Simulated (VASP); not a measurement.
# AlBiH2 in VASP: single point with PBE+D3(BJ)

Aim: the single point of AlBiH2 with PBE+D3(BJ).

Program: VASP 6.6.1. These are calculated values, not measurements. Logs are shortened: lines on timing, memory, paths and dates and some standing lists are left out, and cuts for length are marked.

## Step 1: The cell of the first run

The cell holds a slab with vacuum, 4 atoms: a = 4.571 Å, b = 4.571 Å, c = 32.000 Å, α = 90.00°, β = 90.00°, γ = 120.00°.

## Step 2: Single point, PBE+D3(BJ)

Input file INCAR:

```
SYSTEM = AlBiH2
  ALGO = Normal
  DIPOL = 0.5 0.5 0.498
  EDIFF = 1E-6
  ENCUT = 400
  GGA = PE
  GGA_COMPAT = .False.
  IDIPOL = 3
  ISIF = 2
  ISMEAR = 0
  IVDW = 12
  LASPH = .True.
  LCHARG = .False.
  LDIPOL = .True.
  LREAL = .False.
  LWAVE = .False.
  NBANDS = 18
  NELM = 120
  NELMDL = -8
  PREC = Accurate
  SIGMA = 0.1
```

Input file KPOINTS:

```
k-points
0
Gamma
  6 6 1
  0 0 0
```

Input file POSCAR:

```
AlBiH2
1.0
    4.5714168047      0.0000000000      0.0000000000
   -2.2857084024      3.9589630842      0.0000000000
    0.0000000000      0.0000000000     32.0000000000
Al Bi H
1 1 2
Direct
    0.3333333333      0.6666666667      0.5120848365
    0.6666666667      0.3333333333      0.4867098655
    0.3333333333      0.6666666667      0.5619186230
    0.6666666667      0.3333333333      0.4308491749
```

Potentials or basis: VASP PAW PBE potentials, release 64 (Al, Bi_d, H).

Started as:

```console
$ cat potpaw_PBE.64/Al/POTCAR potpaw_PBE.64/Bi_d/POTCAR potpaw_PBE.64/H/POTCAR > POTCAR
$ mpirun -np 1 vasp_std > vasp.out
```

OUTCAR:

```text
SYSTEM = AlBiH2
   EDIFF = 1E-6
   ENCUT = 400
   GGA = PE
   ISIF = 2
   ISMEAR = 0
   IVDW = 12
   LASPH = .True.
   LREAL = .False.
   NELM = 120
   NELMDL = -8
   PREC = Accurate
 IVDW          = 12

 ion  position               nearest neighbor table
   1  0.333  0.667  0.512-   3 1.59   2 2.76   2 2.76   2 2.76
   2  0.667  0.333  0.487-   4 1.79   1 2.76   1 2.76   1 2.76
   3  0.333  0.667  0.562-   1 1.59
   4  0.667  0.333  0.431-   2 1.79

  LATTYP: Found a hexagonal cell.
 ALAT       =     4.5714168047
 C/A-ratio  =     7.0000180178

  Lattice vectors:

 A1 = (   4.5714168047,   0.0000000000,   0.0000000000)
 A2 = (  -2.2857084024,   3.9589630842,   0.0000000000)
 A3 = (   0.0000000000,   0.0000000000,  32.0000000000)

Analysis of symmetry for initial positions (statically):
=====================================================================
 Subroutine PRICEL returns:
 Original cell was already a primitive cell.

 Routine SETGRP: Setting up the symmetry group for a
 hexagonal supercell.

 Subroutine GETGRP returns: Found  6 space group operations
 (whereof  6 operations were pure point group operations)
 out of a pool of 24 trial point group operations.

The static configuration has the point symmetry C_3v.

Analysis of symmetry for dynamics (positions and initial velocities):
=====================================================================
 Subroutine PRICEL returns:
 Original cell was already a primitive cell.

 Routine SETGRP: Setting up the symmetry group for a
 hexagonal supercell.

 Subroutine GETGRP returns: Found  6 space group operations
 (whereof  6 operations were pure point group operations)
 out of a pool of 24 trial point group operations.

The dynamic configuration has the point symmetry C_3v.

 Subroutine INISYM returns: Found  6 space group operations
 (whereof  6 operations are pure point group operations),
 and found     1 'primitive' translations

----------------------------------------------------------------------------------------

                                     Primitive cell

  volume of cell :     579.1383

  direct lattice vectors                    reciprocal lattice vectors
     4.571416805  0.000000000  0.000000000     0.218750563  0.126295696  0.000000000
    -2.285708402  3.958963084  0.000000000     0.000000000  0.252591393  0.000000000
     0.000000000  0.000000000 32.000000000     0.000000000  0.000000000  0.031250000
[... 76 lines left out ...]
   ISIF   =      2    stress and relaxation
   ISYM   =      2    0-nonsym 1-usesym 2-fastsym
   POTIM  = 0.5000    time-step for ionic-motion
   TEBEG  =    0.0;   TEEND  =   0.0 temperature during run
   PSTRESS=    0.0 pullay stress
   NELECT =      20.0000    total number of electrons
   NUPDOWN=      -1.0000    fix difference up-down
   EMIN   =  10.00;   EMAX   =-10.00  energy-range for DOS
   EFERMI =   0.00;   METHOD = LEGACY
   ISMEAR =     0;   SIGMA  =   0.10  broadening in eV -4-tet -1-fermi 0-gaus
   EFERMI_NEDOS =   21; number of points for ismear=-14 and -15
   IALGO  =     38    algorithm
   IMIX   =      4    mixing-type and parameters
     AMIX     =   0.40;   BMIX     =  1.00
     AMIX_MAG =   1.60;   BMIX_MAG =  1.00
  volume/ion in A,a.u.               =     144.78       977.05
  Fermi-wavevector in a.u.,A,eV,Ry     =   0.533119  1.007449  3.866990  0.284216
  Thomas-Fermi vector in A             =   1.556919
   LORBIT       =      0    0 simple, 1 ext, 2 COOP (PROOUT), +10 PAW based schemes
   GGA     = PE    functional components
   LHFCALC =     F    Hartree Fock is set to
   AEXX    =    0.0000 exact exchange contribution
   IVDW    =    12    specifies the selected vdW correction
   LEPSILON=     F    determine dielectric tensor
   LRPA    =     F    only Hartree local field effects (RPA)
 non-spin polarized calculation
 Gauss-broadening in eV      SIGMA  =   0.10
  energy-cutoff  :      400.00
  volume of cell :      579.14
 maximum number of plane-waves:     10575
 NGX is ok and might be reduce to    30
   NGX = 15   NGY = 15   NGZ =105

 number of electron      19.9999999 magnetization

 dipolmoment           0.000000      0.000000      0.074827 electrons x Angstroem

 Free energy of the ion-electron system (eV)
  ---------------------------------------------------
  ext. energy  EPLUGINS =         0.00000000
  ---------------------------------------------------
  free energy    TOTEN  =       -13.35938345 eV

  energy without entropy =      -13.35938345  energy(sigma->0) =      -13.35938345

 E-fermi :  -3.7288     XC(G=0):  -1.5177

 val. band max:       -4.2313481084   @ k =   0.0000   0.0000   0.0000
 cond. band min:      -3.1166917626   @ k =   0.0000   0.0000   0.0000
 fundamental gap:      1.1146563458
 Fermi energy:        -3.7287628433

 k-point     1 :       0.0000    0.0000    0.0000
  band No.  band energies     occupation
      1     -26.1302      2.00000
      2     -26.0402      2.00000
      3     -26.0402      2.00000
      4     -26.0038      2.00000
      5     -26.0038      2.00000
      6     -15.1320      2.00000
[... 124 lines left out ...]
      5     -25.9981      2.00000
      6     -14.4665      2.00000
[... 10 lines left out ...]
     17       3.1712      0.00000
     18       3.1848      0.00000

------------------------ aborting loop because EDIFF is reached ----------------------------------------

 vacuum level on the upper side and lower side of the slab       (xc-potential included)         0.359        -0.375

 Edisp (eV)   -0.34383

 E8    (eV) :    -0.1606

  FORCE on cell =-STRESS in cart. coord.  units (eV):
  Direction    XX          YY          ZZ          XY          YZ          ZX
  --------------------------------------------------------------------------------------
  -------------------------------------------------------------------------------------
  Total      -0.14882    -0.14882    -0.13665     0.00000     0.00000     0.00000
  in kB      -0.41171    -0.41171    -0.37803     0.00000     0.00000     0.00000
  external pressure =       -0.40 kB  Pullay stress =        0.00 kB

 VOLUME and BASIS-vectors are now :
 -----------------------------------------------------------------------------
  energy-cutoff  :      400.00
  volume of cell :      579.14
      direct lattice vectors                 reciprocal lattice vectors
     4.571416805  0.000000000  0.000000000     0.218750563  0.126295696  0.000000000
    -2.285708402  3.958963084  0.000000000     0.000000000  0.252591393  0.000000000
     0.000000000  0.000000000 32.000000000     0.000000000  0.000000000  0.031250000

 POSITION                                       TOTAL-FORCE (eV/Angst)
 -----------------------------------------------------------------------------------
     -0.00000      2.63931     16.38671         0.000000      0.000000     -0.008180
      2.28571      1.31965     15.57472         0.000000     -0.000000     -0.005034
     -0.00000      2.63931     17.98140        -0.000000      0.000000      0.006854
      2.28571      1.31965     13.78717        -0.000000      0.000000      0.006360
 -----------------------------------------------------------------------------------
    total drift:                               -0.000000      0.000000     -0.000461

  FREE ENERGIE OF THE ION-ELECTRON SYSTEM (eV)
  ---------------------------------------------------
  free  energy   TOTEN  =       -13.7032178053 eV

  energy  without entropy=      -13.7032178053  energy(sigma->0) =      -13.70321781

 vacuum level on the upper side and lower side of the slab         1.480         0.733
```

It took 2 min on 1 thread of Intel Xeon 8481C, shared host; peak memory 0.47 GiB.

Results:

* Free energy: -13.7032 eV
* Largest force: 0.008 eV/Å
* Band gap on the k mesh: 1.11 eV
* Dispersion energy per atom: -0.086 eV

Forces in eV/Å, atoms in the order of the input:
```
Al   0.000  0.000 -0.008
Bi   0.000  0.000 -0.005
H    0.000  0.000  0.007
H    0.000  0.000  0.006
```

Caveat: spin-orbit coupling is left out, which moves the levels of the heavy elements.
